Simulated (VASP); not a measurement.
# MgZn7O8 (P3m1) in VASP: single point with r2SCAN

Aim: the single point of MgZn7O8 with r2SCAN.

All numbers are computed with VASP 6.6.1; they aren't measurements. Logs are shortened: lines on timing, memory, paths and dates and some standing lists are left out, and cuts for length are marked.

**1. The cell of the first run**

The structure is trigonal, space group P3m1 (No. 156). Conventional cell: a = 6.470 Å, b = 6.470 Å, c = 5.204 Å, α = 90.00°, β = 90.00°, γ = 120.00°. Within 2.6 Å of Mg (site symmetry 3m) lie 4 O at 1.97 to 1.98 Å. Within 2.6 Å of Zn (site symmetry m) lie 4 O at 1.96 to 1.98 Å. Zn (site symmetry m) has 4 O at 1.97 Å within 2.6 Å. Within 2.6 Å of Zn (site symmetry 3m) lie 4 O at 1.97 to 1.98 Å. Within 2.6 Å of O (site symmetry m) lie 3 Zn at 1.96 to 1.97 Å and 1 Mg at 1.97 Å. O (site symmetry 3m) has 4 Zn at 1.98 Å within 2.6 Å. Within 2.6 Å of O (site symmetry 3m) lie 3 Zn at 1.97 Å and 1 Mg at 1.98 Å. O (site symmetry m) has 4 Zn at 1.97 to 1.98 Å within 2.6 Å.

**2. Single point, r2SCAN**

POSCAR reads:

```
MgZn7O8
1.0
    0.0000000000      0.0000000000     -5.2037125068
    3.2350224083      5.6032231748      0.0000000000
    3.2350224083     -5.6032231748      0.0000000000
Mg Zn O
1 7 8
Direct
    0.4996842837      0.1666666667      0.3333333333
    0.5019602040      0.1681519802      0.8340759901
    0.5019602040      0.6659240099      0.3318480198
    0.5019602040      0.6659240099      0.8340759901
   -0.0008017381      0.3336131274      0.6672262548
   -0.0008017381      0.3336131274      0.1663868726
    0.0011359421      0.8333333333      0.6666666667
   -0.0008017381      0.8327737452      0.1663868726
    0.6199092003      0.3329448310      0.6658896621
    0.6199092003      0.3329448310      0.1670551690
    0.6207143745      0.8333333333      0.6666666667
    0.6199092003      0.8341103379      0.1670551690
    0.1196274951      0.1666666667      0.3333333333
    0.1211849687      0.1667493682      0.8333746841
    0.1211849687      0.6666253159      0.3332506318
    0.1211849687      0.6666253159      0.8333746841
```

INCAR.step1 reads:

```
ALGO = Normal
EDIFF = 1E-4
ENCUT = 520
GGA = PE
ISMEAR = 0
LASPH = True
LCHARG = False
LREAL = Auto
LWAVE = True
NBANDS = 81
NELM = 100
PREC = Accurate
SIGMA = 0.02
```

INCAR.step2 reads:

```
ALGO = Normal
EDIFF = 1E-7
ENCUT = 520
ISIF = 2
ISMEAR = 0
ISTART = 1
LASPH = True
LCHARG = False
LMIXTAU = True
LREAL = Auto
LWAVE = False
METAGGA = R2SCAN
NBANDS = 81
NELM = 100
PREC = Accurate
SIGMA = 0.02
```

KPOINTS reads:

```
k-points
0
Gamma
  6 6 6
```

Potentials or basis: VASP PAW PBE potentials, release 64 (Mg, Zn, O).

On the command line:

```console
$ cat potpaw_PBE.64/Mg/POTCAR potpaw_PBE.64/Zn/POTCAR potpaw_PBE.64/O/POTCAR > POTCAR
$ cp INCAR.step1 INCAR
$ mpirun -np 1 vasp_std > vasp.out
$ cp INCAR.step2 INCAR
$ mpirun -np 1 vasp_std > vasp.out
```

OUTCAR:

```text
EDIFF = 1E-7
   ENCUT = 520
   ISIF = 2
   ISMEAR = 0
   ISTART = 1
   LASPH = True
   LREAL = Auto
   METAGGA = R2SCAN
   NELM = 100
   PREC = Accurate

 ion  position               nearest neighbor table
   1  0.500  0.167  0.333-  10 1.97   9 1.97  12 1.97  13 1.98   6 3.20   5 3.20   8 3.20   6 3.21
                             5 3.21   8 3.21   2 3.24   3 3.24   4 3.24   4 3.24   2 3.24   3 3.24
   2  0.502  0.168  0.834-   9 1.96  10 1.96  11 1.98  14 1.98   1 3.24   1 3.24
   3  0.502  0.666  0.332-  12 1.96  10 1.96  11 1.98  15 1.98   1 3.24   1 3.24
   4  0.502  0.666  0.834-   9 1.96  12 1.96  11 1.98  16 1.98   1 3.24   1 3.24
   5  0.999  0.334  0.667-  16 1.97  14 1.97  13 1.97   9 1.97   1 3.20   1 3.21
   6  0.999  0.334  0.166-  14 1.97  15 1.97  13 1.97  10 1.97   1 3.20   1 3.21
   7  0.001  0.833  0.667-  16 1.97  15 1.97  14 1.97  11 1.98
   8  0.999  0.833  0.166-  16 1.97  15 1.97  13 1.97  12 1.97   1 3.20   1 3.21
   9  0.620  0.333  0.666-   2 1.96   4 1.96   1 1.97   5 1.97
  10  0.620  0.333  0.167-   2 1.96   3 1.96   1 1.97   6 1.97
  11  0.621  0.833  0.667-   4 1.98   3 1.98   2 1.98   7 1.98
  12  0.620  0.834  0.167-   3 1.96   4 1.96   1 1.97   8 1.97
  13  0.120  0.167  0.333-   6 1.97   5 1.97   8 1.97   1 1.98
  14  0.121  0.167  0.833-   7 1.97   6 1.97   5 1.97   2 1.98
  15  0.121  0.667  0.333-   7 1.97   6 1.97   8 1.97   3 1.98
  16  0.121  0.667  0.833-   7 1.97   5 1.97   8 1.97   4 1.98

  LATTYP: Found a hexagonal cell.
 ALAT       =     6.4700448166
 C/A-ratio  =     0.8042776602

  Lattice vectors:

 A1 = (   3.2350224083,   5.6032231748,   0.0000000000)
 A2 = (   3.2350224083,  -5.6032231748,   0.0000000000)
 A3 = (   0.0000000000,   0.0000000000,  -5.2037125068)

Analysis of symmetry for initial positions (statically):
=====================================================================
 Subroutine PRICEL returns:
 Original cell was already a primitive cell.

 Routine SETGRP: Setting up the symmetry group for a
 hexagonal supercell.

 Subroutine GETGRP returns: Found  6 space group operations
 (whereof  2 operations were pure point group operations)
 out of a pool of 24 trial point group operations.

The static configuration has the point symmetry C_1h.
 The point group associated with its full space group is C_3v.

Analysis of symmetry for dynamics (positions and initial velocities):
=====================================================================
 Subroutine PRICEL returns:
 Original cell was already a primitive cell.

 Routine SETGRP: Setting up the symmetry group for a
 hexagonal supercell.

 Subroutine GETGRP returns: Found  6 space group operations
 (whereof  2 operations were pure point group operations)
[... 142 lines left out ...]
   NELECT =     134.0000    total number of electrons
   NUPDOWN=      -1.0000    fix difference up-down
   EMIN   =  10.00;   EMAX   =-10.00  energy-range for DOS
   EFERMI =   0.00;   METHOD = LEGACY
   ISMEAR =     0;   SIGMA  =   0.02  broadening in eV -4-tet -1-fermi 0-gaus
   EFERMI_NEDOS =   21; number of points for ismear=-14 and -15
   IALGO  =     38    algorithm
   IMIX   =      4    mixing-type and parameters
     AMIX     =   0.40;   BMIX     =  1.00
     AMIX_MAG =   1.60;   BMIX_MAG =  1.00
  volume/ion in A,a.u.               =      11.79        79.57
  Fermi-wavevector in a.u.,A,eV,Ry     =   1.460686  2.760297 29.029448  2.133604
  Thomas-Fermi vector in A             =   2.577106
   LORBIT       =      0    0 simple, 1 ext, 2 COOP (PROOUT), +10 PAW based schemes
   METAGGA = R2SCAN    functional components
   LHFCALC =     F    Hartree Fock is set to
   AEXX    =    0.0000 exact exchange contribution
   IVDW    =     0    specifies the selected vdW correction
   LEPSILON=     F    determine dielectric tensor
   LRPA    =     F    only Hartree local field effects (RPA)
 non-spin polarized calculation
 Gauss-broadening in eV      SIGMA  =   0.02
  energy-cutoff  :      520.00
  volume of cell :      188.65
 maximum number of plane-waves:      5097
 NGX is ok and might be reduce to    40
   NGX = 19   NGY = 25   NGZ = 25

 number of electron     134.0000070 magnetization

 Free energy of the ion-electron system (eV)
  ---------------------------------------------------
  ext. energy  EPLUGINS =         0.00000000
  ---------------------------------------------------
  free energy    TOTEN  =      -143.07806697 eV

  energy without entropy =     -143.07806697  energy(sigma->0) =     -143.07806697

 E-fermi :   1.0699     XC(G=0): -11.5254

 val. band max:        0.9470982044   @ k =   0.0000   0.0000   0.0000
 cond. band min:       2.4820525001   @ k =   0.0000   0.0000   0.0000
 fundamental gap:      1.5349542957
 Fermi energy:         1.0699330246

 k-point     1 :       0.0000    0.0000    0.0000
  band No.  band energies     occupation
      1     -18.0137      2.00000
      2     -17.3701      2.00000
      3     -17.3701      2.00000
      4     -17.3278      2.00000
      5     -17.3171      2.00000
      6     -17.1245      2.00000
[... 1957 lines left out ...]
     78      10.5177      0.00000
     79      10.5444      0.00000

 [... further k-points ...]

 [bands above 79 left out]

------------------------ aborting loop because EDIFF is reached ----------------------------------------

  FORCE on cell =-STRESS in cart. coord.  units (eV):
  Direction    XX          YY          ZZ          XY          YZ          ZX
  --------------------------------------------------------------------------------------
  -------------------------------------------------------------------------------------
  Total        1.2950084      1.2950084      1.2102019      0.0000000      0.0000000      0.0000000
  in kB       10.9982773     10.9982773     10.2780304      0.0000000      0.0000000      0.0000000
  external PRESSURE =      10.7581950 kB  Pullay stress =       0.0000000 kB

 VOLUME and BASIS-vectors are now :
 -----------------------------------------------------------------------------
  energy-cutoff  :      520.00
  volume of cell :      188.65
      direct lattice vectors                 reciprocal lattice vectors
     0.000000000  0.000000000 -5.203712507     0.000000000  0.000000000 -0.192170493
     3.235022408  5.603223175  0.000000000     0.154558435  0.089234354  0.000000000
     3.235022408 -5.603223175  0.000000000     0.154558435 -0.089234354  0.000000000

 POSITION                                       TOTAL-FORCE (eV/Angst)
 -----------------------------------------------------------------------------------
      1.61751     -0.93387     -2.60021        -0.000000      0.000000      0.008702
      3.24223     -3.73132     -2.61206        -0.014758     -0.008521      0.015680
      3.22781      1.87190     -2.61206         0.014758     -0.008521      0.015680
      4.85253     -0.94219     -2.61206        -0.000000      0.017041      0.015680
      3.23774     -1.86931     -5.19954         0.000778     -0.000449     -0.034918
      1.61751      0.93701     -5.19954        -0.000000      0.000898     -0.034918
[... 8 lines left out ...]
      3.23462      1.86797     -0.63061        -0.003225      0.001862      0.010081
      4.85253     -0.93433     -0.63061        -0.000000     -0.003724      0.010081
 -----------------------------------------------------------------------------------
    total drift:                               -0.000004     -0.000030     -0.233855

  FREE ENERGIE OF THE ION-ELECTRON SYSTEM (eV)
  ---------------------------------------------------
  free  energy   TOTEN  =      -143.0780669746 eV

  energy  without entropy=     -143.0780669746  energy(sigma->0) =     -143.07806697
```

OUTCAR.step1:

```text
EDIFF = 1E-4
   ENCUT = 520
   GGA = PE
   ISMEAR = 0
[... 2243 lines left out ...]
      3.23774     -1.86931     -5.19954        -0.008441      0.004873     -0.007077
      1.61751      0.93701     -5.19954         0.000000     -0.009746     -0.007077
[... 8 lines left out ...]
      3.23462      1.86797     -0.63061        -0.000673      0.000389     -0.004538
      4.85253     -0.93433     -0.63061         0.000000     -0.000777     -0.004538
 -----------------------------------------------------------------------------------
    total drift:                               -0.000002      0.000019     -0.036585

  FREE ENERGIE OF THE ION-ELECTRON SYSTEM (eV)
  ---------------------------------------------------
  free  energy   TOTEN  =       -74.1321522531 eV

  energy  without entropy=      -74.1321522531  energy(sigma->0) =      -74.13215225
```

Wall time 24 min (1 thread of AMD EPYC 9R45 (Zen 5), shared host); peak memory 0.49 GiB.

Results:

* Free energy: -143.0781 eV
* Pressure: 1.1 GPa
* Largest force: 0.181 eV/Å
* Band gap on the k mesh: 1.53 eV

Forces on the atoms (eV/Å):
```
Mg   0.000  0.000  0.009
Zn  -0.015 -0.009  0.016
Zn   0.015 -0.009  0.016
Zn   0.000  0.017  0.016
Zn   0.001  0.000 -0.035
Zn   0.000  0.001 -0.035
Zn   0.000  0.000 -0.010
Zn  -0.001  0.000 -0.035
O   -0.147  0.085  0.061
O    0.000 -0.170  0.061
O    0.000  0.000  0.010
O    0.147  0.085  0.061
O    0.000  0.000 -0.166
O    0.003  0.002  0.010
O   -0.003  0.002  0.010
O    0.000 -0.004  0.010
```

Caveat: the PAW data sets were made with another functional, which shifts forces and pressure a little.
